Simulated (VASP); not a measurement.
Write the native input for VASP 6.6.1 that does the following.

| Item | Value |
| --- | --- |
| Task | single point |
| Functional | r2SCAN |
| Potentials or basis | VASP PAW PBE potentials, release 64 (Ti_sv, Al) |
| Cutoff | 520 eV |
| k mesh | 24 × 24 × 6 |
| Occupations | gaussian, width 0.15 eV |
| Spin | no spin polarisation |
| Dipole correction | no |
| Further INCAR settings | ALGO = Normal; EDIFF = 1e-06; NBANDS = 28 |

Ti3Al:

```
Ti Al
1.0
     3.08406    0.00000    0.00000
    -1.54203    2.67087    0.00000
     0.00000    0.00000    8.25622
Ti Al
3 1
Direct
  0.66667 0.33333 0.00000
  0.33333 0.66667 0.75039
  0.33333 0.66667 0.24961
  0.66667 0.33333 0.50000
```

This cell differs from its parent crystal: ratio of the length along z to the lengths across it x 0.85, volume and fractional coordinates fixed.

These files were run (other wordings do the same):

POSCAR

```
Ti3Al
1.0
    3.0840575604      0.0000000000      0.0000000000
   -1.5420287802      2.6708721941      0.0000000000
    0.0000000000      0.0000000000      8.2562234817
Ti Al
3 1
Direct
    0.6666666667      0.3333333333      0.0000000000
    0.3333333333      0.6666666667      0.7503852021
    0.3333333333      0.6666666667      0.2496147979
    0.6666666667      0.3333333333      0.5000000000
```

INCAR.step1

```
PREC = Accurate
ENCUT = 520
ISMEAR = 0
SIGMA = 0.15
LREAL = F
LASPH = T
NELM = 60
NBANDS = 28
GGA = PE
ALGO = Normal
EDIFF = 1E-4
LWAVE = T
LCHARG = F
```

INCAR.step2

```
PREC = Accurate
ENCUT = 520
EDIFF = 1E-6
ISMEAR = 0
SIGMA = 0.15
LREAL = F
LASPH = T
NELM = 60
ALGO = Normal
ISIF = 2
LWAVE = F
LCHARG = T
METAGGA = R2SCAN
LMIXTAU = T
LELF = T
LVHAR = T
NBANDS = 28
ISTART = 1
```

KPOINTS

```
Automatic mesh
0
Gamma
  24 24 6
```

Potentials or basis: VASP PAW PBE potentials, release 64 (Ti_sv, Al).

Launch:

```console
$ cat potpaw_PBE.64/Ti_sv/POTCAR potpaw_PBE.64/Al/POTCAR > POTCAR
$ cp INCAR.step1 INCAR
$ mpirun -np 1 vasp_std > vasp.out
$ cp INCAR.step2 INCAR
$ mpirun -np 1 vasp_std > vasp.out
```

Results of the run:

```json
{
  "Pressure": "2.2 GPa",
  "Largest force": "0.007 eV/Å",
  "Band gap on the k mesh": "zero (an odd number of electrons rules out a gap without spin polarisation)"
}
```

Caveat: the stress differs along the axes, from -5 to 17 GPa; the PAW data sets were made with another functional, which shifts forces and pressure a little.

Wall time 66 min on 1 thread of Intel Xeon 8259CL (shared host), peak memory 0.45 GiB.
